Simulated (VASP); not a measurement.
# In3B2H3 (P-6m2) in VASP: a series of runs, part 2 of 2

VASP 6.6.1.

## Step 4: Relaxation of cell and atoms, PBE

This run uses another cell than the first one, of 12.43 Å³/atom.

Input file INCAR:

```
PREC     = Accurate       # precision mode
ENCUT    = 500            # plane-wave cutoff, eV
EDIFF    = 1E-7           # SCF threshold, eV
ISMEAR   = 0              # smearing method
SIGMA    = 0.15           # smearing width, eV
LREAL    = F              # projectors in reciprocal space
LASPH    = T              # aspherical terms in the spheres
NELM     = 120            # most SCF steps
ALGO     = Normal         # electronic algorithm
ISIF     = 3              # what is computed and relaxed
LWAVE    = F              # write WAVECAR
LCHARG   = F              # write CHGCAR
GGA      = PE             # functional
IBRION   = 2              # ionic algorithm
NSW      = 36             # ionic steps
EDIFFG   = -0.08          # ionic threshold
GGA_COMPAT= F            
NELMIN   = 4
```

Input file KPOINTS:

```
Automatic mesh
0
Gamma
  3 3 3
```

Input file POSCAR:

```
In3B2H3
1.0
    5.2371136400      0.0000000000      0.0000000000
   -2.6185568200      4.5354734500      0.0000000000
    0.0000000000      0.0000000000      4.1862689700
In B H
3 2 3
Direct
    0.6533320000      0.8266660000      0.0000000000
    0.1733340000      0.8266660000      0.0000000000
    0.1733340000      0.3466680000      0.0000000000
    0.0000000000      0.0000000000      0.5000000000
    0.6666666700      0.3333333300      0.0000000000
    0.0125490000      0.5062745000      0.5000000000
    0.4937255000      0.5062745000      0.5000000000
    0.4937255000      0.9874510000      0.5000000000
```

Command:

```sh
$ cat potpaw_PBE.64/In_d/POTCAR potpaw_PBE.64/B/POTCAR potpaw_PBE.64/H/POTCAR > POTCAR
$ mpirun -np 1 vasp_std > vasp.out
```

It took 19 min on 1 thread of Intel Xeon 8259CL, shared host; peak memory 0.23 GiB.

Results (log left out):

| Property | Result |
| --- | --- |
| Free energy | -24.2673 eV |
| Relaxed volume | 13.39 Å³/atom |
| Relaxed cell | a = 6.654 Å, b = 6.654 Å, c = 2.793 Å, α = 90.00°, β = 90.00°, γ = 120.00° |
| Space group after relaxing (to 0.1 Å) | P-6m2 (No. 187) |
| Energy gained by relaxing | 787.7 meV/atom |
| Ionic steps | 33 |
| Pressure after relaxing | -0.3 GPa |
| Largest force after relaxing | 0.024 eV/Å |
| Band gap on the k mesh | 0.16 eV |

Forces on the atoms (eV/Å):
```
In   0.019  0.011  0.000
In  -0.019  0.011  0.000
In   0.000 -0.022  0.000
B    0.000  0.000  0.000
B    0.000  0.000  0.000
H   -0.021 -0.012  0.000
H    0.021 -0.012  0.000
H    0.000  0.024  0.000
```

Stress tensor (GPa, compression positive):
```
-0.15  0.00  0.00
 0.00 -0.15  0.00
 0.00  0.00 -0.48
```

The path:
```
step  energy change (eV)  largest force (eV/Å)  pressure (GPa)  volume (Å³)
   1              0.0000                2.5719           16.92        99.44
   2             -1.7562                1.7467           -0.84       119.06
   3             -1.7624                1.8291           -1.30       120.17
   4             -2.9013                0.2949           -6.18       122.95
   5             -3.2273                0.1138           -6.81       123.92
   6             -3.6203                0.0917           -7.05       125.25
   7             -3.6696                0.3339           -7.11       125.52
   8             -3.9821                0.3924           -1.03       110.67
   9             -3.9961                0.3938           -2.33       112.97
  10             -4.1163                0.1139           -0.75       109.39
  11             -4.1340                0.2928            0.95       106.39
  12             -4.1398                0.1394            0.27       107.49
  13             -4.1399                0.1596            0.36       107.34
  14             -4.1467                0.1226           -0.02       107.66
  15             -4.1467                0.1227           -0.01       107.65
  16             -4.1512                0.1288           -0.12       107.72
  17             -4.1631                0.1553           -0.44       107.93
  18             -4.1822                0.3692           -1.07       108.35
  19             -4.2323                0.7566           -2.17       109.18
  20             -4.6104                1.5077           -4.31       110.76
  21             -4.8170                2.9696           -2.32       113.66
  22             -4.9638                2.1312           -4.29       111.90
  23             -5.0809                2.4817           -3.42       112.80
  24             -5.0815                2.4134           -3.55       112.66
  25             -5.1721                2.2669           -3.50       112.25
  26             -5.4143                1.8729           -3.33       111.02
  27             -5.8149                1.3153           -3.03       108.58
  28             -6.1987                0.4224            1.07       103.72
  29             -6.2321                0.3884            0.95       104.12
  30             -6.2787                0.2783            0.83       105.28
  31             -6.2913                0.2056            0.27       106.10
  32             -6.2985                0.0852           -0.60       107.45
  33             -6.3013                0.0237           -0.26       107.09
```

Final structure:
```
In B H
1.0
     6.65395    0.00000    0.00000
    -3.32698    5.76249    0.00000
     0.00000    0.00000    2.79286
In B H
3 2 3
Direct
  0.65626 0.82813 0.00000
  0.17187 0.82813 0.00000
  0.17187 0.34374 0.00000
  0.00000 0.00000 0.50000
  0.66667 0.33333 0.00000
  0.82815 0.41408 0.50000
  0.58592 0.41408 0.50000
  0.58592 0.17185 0.50000
```

Levels at points of the mesh, in eV from the valence-band top:
```tsv
k point	band 22	band 23	band 24	band 25	band 26	band 27
(0.00, 0.00, 0.00)	-5.33	-0.29	-0.29	3.49	3.94	3.94
```

Caveat: the k points lie up to 0.75 Å⁻¹ apart in the final cell; a cell axis changed by over 15 % at a fixed basis, so the end point is rough; spin-orbit coupling is left out, which moves the levels of the heavy elements.

## Step 5: Relaxation of cell and atoms, PBE

This run uses another cell than the first one, of 15.61 Å³/atom.

Input file INCAR:

```
ALGO = Normal
EDIFF = 1E-7
EDIFFG = -0.08
ENCUT = 500
GGA = PE
GGA_COMPAT = F
IBRION = 2
ISIF = 3
ISMEAR = 0
LASPH = T
LCHARG = F
LREAL = F
LWAVE = F
NELM = 120
NELMIN = 4
NSW = 36
PREC = Accurate
SIGMA = 0.15
```

Input file KPOINTS:

```
k-points
0
Gamma
  3 3 2
```

Input file POSCAR:

```
In3B2H3
1.0
    5.1457347600      0.0000000000      0.0000000000
   -2.5728673800      4.4563370200      0.0000000000
    0.0000000000      0.0000000000      5.4465071300
In B H
3 2 3
Direct
    0.6666666700      0.3333333300      0.5000000000
    0.3333333300      0.6666666700      0.7039219500
    0.3333333300      0.6666666700      0.2960780500
    0.0000000000      0.0000000000      0.0000000000
    0.0000000000      0.0000000000      0.5000000000
    0.5085956800      0.4914043200      0.0000000000
    0.5085956800      0.0171913500      0.0000000000
    0.9828086500      0.4914043200      0.0000000000
```

Potentials or basis: VASP PAW PBE potentials, release 64 (In_d, B, H).

Command:

```sh
$ cat potpaw_PBE.64/In_d/POTCAR potpaw_PBE.64/B/POTCAR potpaw_PBE.64/H/POTCAR > POTCAR
$ mpirun -np 1 vasp_std > vasp.out
```

OUTCAR:

```text
EDIFF = 1E-7
   EDIFFG = -0.08
   ENCUT = 500
   GGA = PE
   IBRION = 2
   ISIF = 3
   ISMEAR = 0
   LASPH = T
   LREAL = F
   NELM = 120
   NELMIN = 4
   NSW = 36
   PREC = Accurate

 ion  position               nearest neighbor table
   1  0.667  0.333  0.500-   5 2.97   5 2.97   5 2.97   3 3.17   2 3.17   3 3.17   2 3.17   2 3.17
                             3 3.17
   2  0.333  0.667  0.704-   3 2.22   7 2.25   8 2.25   6 2.25   1 3.17   1 3.17   1 3.17   3 3.23

   3  0.333  0.667  0.296-   2 2.22   7 2.25   8 2.25   6 2.25   1 3.17   1 3.17   1 3.17   2 3.23

   4  0.000  0.000  0.000-
   5  0.000  0.000  0.500-   1 2.97   1 2.97   1 2.97
   6  0.509  0.491  0.000-   2 2.25   3 2.25
   7  0.509  0.017  0.000-   2 2.25   3 2.25
   8  0.983  0.491  0.000-   2 2.25   3 2.25

  LATTYP: Found a hexagonal cell.
 ALAT       =     5.1457347600
 C/A-ratio  =     1.0584508110

  Lattice vectors:

[... 295 lines left out ...]
  energy  without entropy=      -21.3243019538  energy(sigma->0) =      -21.32991974

[... ionic steps 4 to 8 ...]

--------------------------------------- Ionic step        9  -------------------------------------------

 number of electron      48.0000002 magnetization

------------------------ aborting loop because EDIFF is reached ----------------------------------------
[... 79 lines left out ...]
--------------------------------------- Ionic step       11  -------------------------------------------

 number of electron      47.9999987 magnetization

 Free energy of the ion-electron system (eV)
  ---------------------------------------------------
  ext. energy  EPLUGINS =         0.00000000
  ---------------------------------------------------
  free energy    TOTEN  =       -21.45473877 eV

  energy without entropy =      -21.43203158  energy(sigma->0) =      -21.44338517

 E-fermi :   5.1541     XC(G=0):  -9.9342

 val. band max:        5.1394752358   @ k =   0.0000   0.0000   0.5000
 cond. band min:       5.7162413364   @ k =   0.3333   0.0000   0.5000
 fundamental gap:      0.5767661006
 Fermi energy:         5.1541072562

 k-point     1 :       0.0000    0.0000    0.0000
  band No.  band energies     occupation
      1      -9.7666      2.00000
      2      -9.5407      2.00000
      3      -9.5407      2.00000
      4      -9.3083      2.00000
      5      -9.3083      2.00000
      6      -9.2357      2.00000
[... 216 lines left out ...]
  FREE ENERGIE OF THE ION-ELECTRON SYSTEM (eV)
  ---------------------------------------------------
  free  energy   TOTEN  =       -21.4547387698 eV

  energy  without entropy=      -21.4320315800  energy(sigma->0) =      -21.44338517

 reached required accuracy - stopping structural energy minimisation
```

OSZICAR:

```text
N       E                     dE             d eps       ncg     rms          rms(c)
DAV:   1     0.410043850100E+03    0.41004E+03   -0.22387E+04   348   0.198E+03
DAV:   2     0.195940821233E+02   -0.39045E+03   -0.38298E+03   348   0.461E+02
DAV:   3    -0.182542629213E+02   -0.37848E+02   -0.37262E+02   417   0.168E+02
[... 128 lines left out ...]
DAV:   5    -0.214547753573E+02    0.83530E-04   -0.82817E-04   467   0.290E-01    0.136E-01
DAV:   6    -0.214547369444E+02    0.38413E-04   -0.18259E-04   497   0.156E-01    0.420E-02
DAV:   7    -0.214547383891E+02   -0.14448E-05   -0.23834E-05   476   0.545E-02    0.141E-02
DAV:   8    -0.214547387409E+02   -0.35178E-06   -0.29710E-06   499   0.220E-02    0.341E-03
DAV:   9    -0.214547387698E+02   -0.28890E-07   -0.61672E-07   405   0.870E-03
  11 F= -.21454739E+02 E0= -.21443385E+02  d E =-.112655E-01
```

Run time: 4 min. Hardware: 1 thread of Intel Xeon 8481C, shared host; peak memory 0.25 GiB.

Results:

```yaml
Free_energy: -21.4547 eV
Relaxed_volume: 14.87 Å³/atom
Relaxed_cell: a = 4.880 Å, b = 4.880 Å, c = 5.771 Å, α = 90.00°, β = 90.00°, γ = 120.00°
Space_group_after_relaxing_to_0.1_Å: P-6m2 (No. 187)
Energy_gained_by_relaxing: 280.6 meV/atom
Ionic_steps: 11
Pressure_after_relaxing: -0.5 GPa
Largest_force_after_relaxing: 0.028 eV/Å
Band_gap_on_the_k_mesh: zero (bands 24 and 25 overlap by 1.85 eV)
```

Forces in eV/Å, atoms in the order of the input:
```
In   0.000  0.000  0.000
In   0.000  0.000  0.023
In   0.000  0.000 -0.023
B    0.000  0.000  0.000
B    0.000  0.000  0.000
H    0.025 -0.014  0.000
H    0.000  0.028  0.000
H   -0.025 -0.014  0.000
```

Step by step:
| step | energy change (eV) | largest force (eV/Å) | pressure (GPa) | volume (Å³) |
| --- | --- | --- | --- | --- |
| 1 | 0.0000 | 9.8858 | 2.34 | 124.89 |
| 2 | -0.9247 | 5.8554 | 1.72 | 128.71 |
| 3 | -2.1254 | 0.2683 | -2.63 | 126.88 |
| 4 | -2.1251 | 0.2788 | -2.66 | 126.85 |
| 5 | -2.2003 | 0.1491 | -1.17 | 122.56 |
| 6 | -2.2216 | 0.2669 | 0.22 | 119.22 |
| 7 | -2.2218 | 0.2772 | 0.35 | 118.95 |
| 8 | -2.2328 | 0.1094 | 0.14 | 118.77 |
| 9 | -2.2333 | 0.2134 | 0.10 | 118.72 |
| 10 | -2.2395 | 0.1230 | -0.03 | 118.82 |
| 11 | -2.2446 | 0.0285 | -0.47 | 118.99 |

Final structure:
```
CELL_PARAMETERS angstrom
4.87965 0.00000 0.00000
-2.43982 4.22590 0.00000
0.00000 0.00000 5.77052
ATOMIC_POSITIONS crystal
In 0.66667 0.33333 0.50000
In 0.33333 0.66667 0.74965
In 0.33333 0.66667 0.25035
B 0.00000 0.00000 0.00000
B 0.00000 0.00000 0.50000
H 0.50560 0.49440 0.00000
H 0.50560 0.01119 0.00000
H 0.98881 0.49440 0.00000
```

Caveat: the k points lie up to 0.54 Å⁻¹ apart in the final cell, too coarse for converged energies and pressures of a metal; spin-orbit coupling is left out, which moves the levels of the heavy elements.

## Step 6: Single point, PBE

This run uses another cell than the first one, of 22.15 Å³/atom.

Input file INCAR:

```
PREC = Accurate
ENCUT = 500
EDIFF = 1E-6
ISMEAR = 0
SIGMA = 0.1
LREAL = False
LASPH = True
NELM = 120
ALGO = Normal
ISIF = 2
LWAVE = False
LCHARG = False
GGA = PE
NBANDS = 34
GGA_COMPAT = False
```

Input file KPOINTS:

```
Automatic mesh
0
Gamma
  3 3 4
```

Input file POSCAR:

```
In3B2H3
1.0
    6.1334150294      0.0000000000      0.0000000000
   -3.0667075147      5.3116932274      0.0000000000
    0.0000000000      0.0000000000      5.4397241091
In B H
3 2 3
Direct
    0.4967674195      0.5032325805      0.0000000000
    0.4967674195      0.9935348390      0.0000000000
    0.0064651610      0.5032325805      0.0000000000
    0.6666666667      0.3333333333      0.3434685231
    0.6666666667      0.3333333333      0.6565314769
    0.5655430275      0.4344569725      0.5000000000
    0.5655430275      0.1310860551      0.5000000000
    0.8689139449      0.4344569725      0.5000000000
```

Potentials or basis: VASP PAW PBE potentials, release 64 (In_d, B, H).

Command:

```sh
$ cat potpaw_PBE.64/In_d/POTCAR potpaw_PBE.64/B/POTCAR potpaw_PBE.64/H/POTCAR > POTCAR
$ mpirun -np 1 vasp_std > vasp.out
```

OUTCAR:

```text
PREC = Accurate
   ENCUT = 500
   EDIFF = 1E-6
   ISMEAR = 0
   LREAL = False
   LASPH = True
   NELM = 120
   ISIF = 2
   GGA = PE

 ion  position               nearest neighbor table
   1  0.497  0.503  0.000-   4 2.60   5 2.60   2 3.01   3 3.01   2 3.13   3 3.13
   2  0.497  0.994  0.000-   4 2.60   5 2.60   1 3.01   3 3.01   3 3.13   1 3.13
   3  0.006  0.503  0.000-   4 2.60   5 2.60   2 3.01   1 3.01   2 3.13   1 3.13
   4  0.667  0.333  0.343-   7 1.37   8 1.37   6 1.37   5 1.70   2 2.60   3 2.60   1 2.60
[... 532 lines left out ...]
  Total        0.5955228      0.5955228     -2.5757789      0.0000000     -0.0000000      0.0000000
  in kB        5.3838975      5.3838975    -23.2866467      0.0000000     -0.0000000      0.0000000
  external PRESSURE =      -4.1729506 kB  Pullay stress =       0.0000000 kB

 VOLUME and BASIS-vectors are now :
 -----------------------------------------------------------------------------
  energy-cutoff  :      500.00
  volume of cell :      177.22
      direct lattice vectors                 reciprocal lattice vectors
     6.133415029  0.000000000  0.000000000     0.163041307  0.094131942  0.000000000
    -3.066707515  5.311693227  0.000000000     0.000000000  0.188263884  0.000000000
     0.000000000  0.000000000  5.439724109     0.000000000  0.000000000  0.183832853

 POSITION                                       TOTAL-FORCE (eV/Angst)
 -----------------------------------------------------------------------------------
      1.50361      2.67302      0.00000        -0.131063      0.075670      0.000000
      0.00000      5.27735      0.00000        -0.000000     -0.151339      0.000000
     -1.50361      2.67302      0.00000         0.131063      0.075670      0.000000
      3.06671      1.77056      1.86837         0.000000     -0.000000     -0.181922
      3.06671      1.77056      3.57135         0.000000     -0.000000      0.181922
      2.13636      2.30770      2.71986        -0.035310      0.020386     -0.000000
      3.06671      0.69629      2.71986        -0.000000     -0.040772      0.000000
      3.99706      2.30770      2.71986         0.035310      0.020386     -0.000000
 -----------------------------------------------------------------------------------
    total drift:                               -0.000001      0.000001      0.000000

  FREE ENERGIE OF THE ION-ELECTRON SYSTEM (eV)
  ---------------------------------------------------
  free  energy   TOTEN  =       -26.8471421821 eV

  energy  without entropy=      -26.8332227997  energy(sigma->0) =      -26.84018249
```

OSZICAR:

```text
N       E                     dE             d eps       ncg     rms          rms(c)
DAV:   1     0.421293987827E+03    0.42129E+03   -0.21110E+04   612   0.146E+03
DAV:   2     0.200830174333E+02   -0.40121E+03   -0.38402E+03   620   0.380E+02
DAV:   3    -0.272066555467E+02   -0.47290E+02   -0.45552E+02   750   0.154E+02
DAV:   4    -0.296364464418E+02   -0.24298E+01   -0.24038E+01   752   0.374E+01
DAV:   5    -0.297566755713E+02   -0.12023E+00   -0.12015E+00   896   0.741E+00    0.848E+00
DAV:   6    -0.269431887087E+02    0.28135E+01   -0.64881E+00   876   0.153E+01    0.445E+00
DAV:   7    -0.268974163327E+02    0.45772E-01   -0.13854E+00   686   0.438E+00    0.222E+00
DAV:   8    -0.268409297645E+02    0.56487E-01   -0.14542E-01   880   0.210E+00    0.614E-01
DAV:   9    -0.268402742679E+02    0.65550E-03   -0.24943E-02   852   0.119E+00    0.235E-01
DAV:  10    -0.268451471197E+02   -0.48729E-02   -0.63850E-03   648   0.406E-01    0.133E-01
DAV:  11    -0.268468651461E+02   -0.17180E-02   -0.13070E-03   870   0.195E-01    0.622E-02
DAV:  12    -0.268470935325E+02   -0.22839E-03   -0.28415E-04   746   0.889E-02    0.184E-02
DAV:  13    -0.268471361191E+02   -0.42587E-04   -0.40150E-05   736   0.293E-02    0.576E-03
DAV:  14    -0.268471405336E+02   -0.44145E-05   -0.45655E-06   584   0.976E-03    0.421E-03
DAV:  15    -0.268471420284E+02   -0.14948E-05   -0.13856E-06   530   0.608E-03    0.178E-03
DAV:  16    -0.268471421821E+02   -0.15379E-06   -0.20891E-07   516   0.334E-03
   1 F= -.26847142E+02 E0= -.26840182E+02  d E =-.139194E-01
```

Run time: 1.9 min. Hardware: 1 thread of Intel Xeon 8481C, shared host; peak memory 0.3 GiB.

What came out:

* Free energy: -26.8471 eV
* Pressure: -0.4 GPa
* Largest force: 0.182 eV/Å
* Band gap on the k mesh: zero (bands 24 and 25 overlap by 0.83 eV)

Forces in eV/Å, atoms in the order of the input:
```
In  -0.131  0.076  0.000
In   0.000 -0.151  0.000
In   0.131  0.076  0.000
B    0.000  0.000 -0.182
B    0.000  0.000  0.182
H   -0.035  0.020  0.000
H    0.000 -0.041  0.000
H    0.035  0.020  0.000
```

Caveat: the k points lie up to 0.39 Å⁻¹ apart, too coarse for converged energies and pressures of a metal; spin-orbit coupling is left out, which moves the levels of the heavy elements.

## Step 7: Overview

```csv
task,cell,k mesh,smearing,gap on the mesh (eV),pressure (GPa),relaxed volume (Å³/atom),largest force (eV/Å)
single point,"a = 3.894, b = 3.894, c = 8.834 Å, angles 90.0, 90.0, 120.0°, 8 atoms, atomic positions A",4 × 4 × 2,gaussian 0.15 eV,none,-0.7,-,0.07
single point,"a = 6.133, b = 6.133, c = 5.440 Å, angles 90.0, 90.0, 120.0°, 8 atoms, atomic positions B",3 × 3 × 2,gaussian 0.15 eV,none,-0.2,-,0.01
relaxation of cell and atoms,"relaxed from a = 5.237, b = 5.237, c = 4.186 Å, angles 90.0, 90.0, 120.0°, 8 atoms, atomic positions C",3 × 3 × 3,gaussian 0.15 eV,0.16,-0.3,13.39,0.02
relaxation of cell and atoms,"relaxed from a = 5.146, b = 5.146, c = 5.447 Å, angles 90.0, 90.0, 120.0°, 8 atoms, atomic positions D",3 × 3 × 2,gaussian 0.15 eV,none,-0.5,14.87,0.03
single point,"a = 6.133, b = 6.133, c = 5.440 Å, angles 90.0, 90.0, 120.0°, 8 atoms, atomic positions B",3 × 3 × 4,gaussian 0.1 eV,none,-0.4,-,0.18
```

Alike in all rows: level PBE; potentials or basis VASP PAW PBE potentials, release 64 (In_d, B, H); no spin polarisation; cutoff (eV) 500.

Caveats: all runs use coarse meshes; spin-orbit coupling is left out, which moves the levels of the heavy elements; a cell axis changed by over 15 % at a fixed basis, so the end point is rough (at least some runs).

Total energies depend on the potentials used, so only differences within one code and one set of settings carry meaning.

The gap in the log of VASP goes by the Fermi energy; the results here count the filled bands.